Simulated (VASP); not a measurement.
A run of VASP 6.6.1 is set up as follows.

File INCAR:

```
ALGO = Normal
EDIFF = 1E-6
ENCUT = 520
GGA = PE
ISIF = 2
ISMEAR = -1
ISPIN = 2
LASPH = T
LCHARG = F
LMAXMIX = 4
LORBIT = 11
LREAL = F
LWAVE = F
MAGMOM = 2 0 0 0 0 0 0 0
NBANDS = 26
NELM = 150
PREC = Accurate
SIGMA = 0.05
```

File KPOINTS:

```
k-points
0
Gamma
  6 5 5
```

File POSCAR:

```
Mg6AlCo
1.0
    4.7376220000      0.0000000000      0.0000000000
    0.0000000000      3.0612175000      5.2893500000
    0.0000000000     -3.0612175000      5.2893500000
Co Al Mg
1 1 6
Direct
    0.5000000000      0.3169080000      0.3169080000
    0.0000000000      0.1820050000      0.1820050000
    0.5000000000      0.8338010000      0.8338010000
    0.5000000000      0.3314890000      0.8451750000
    0.5000000000      0.8451750000      0.3314890000
    0.0000000000      0.6671440000      0.6671440000
    0.0000000000      0.1756760000      0.6478020000
    0.0000000000      0.6478020000      0.1756760000
```

Potentials or basis: VASP PAW PBE potentials, release 64 (Co, Al, Mg).

Launch:

```console
$ cat potpaw_PBE.64/Co/POTCAR potpaw_PBE.64/Al/POTCAR potpaw_PBE.64/Mg/POTCAR > POTCAR
$ mpirun -np 1 vasp_std > vasp.out
```

**Question.** Estimate the largest force.

**Answer.** 0.062 eV/Å.

**Question.** Estimate the net moment.

**Answer.** 0.35 μB per cell.

Forces in eV/Å, atoms in the order of the input:
```
Co   0.000  0.000 -0.062
Al   0.000  0.000  0.023
Mg   0.000  0.000  0.018
Mg   0.000 -0.010 -0.008
Mg   0.000  0.010 -0.008
Mg   0.000  0.000  0.012
Mg   0.000  0.003  0.013
Mg   0.000 -0.003  0.013
```

Time and hardware: the PBE single point behind this (8 atoms in its input) took 11 min of wall time on one MPI rank of Intel Xeon 8481C. The host was shared, so the time is rough.
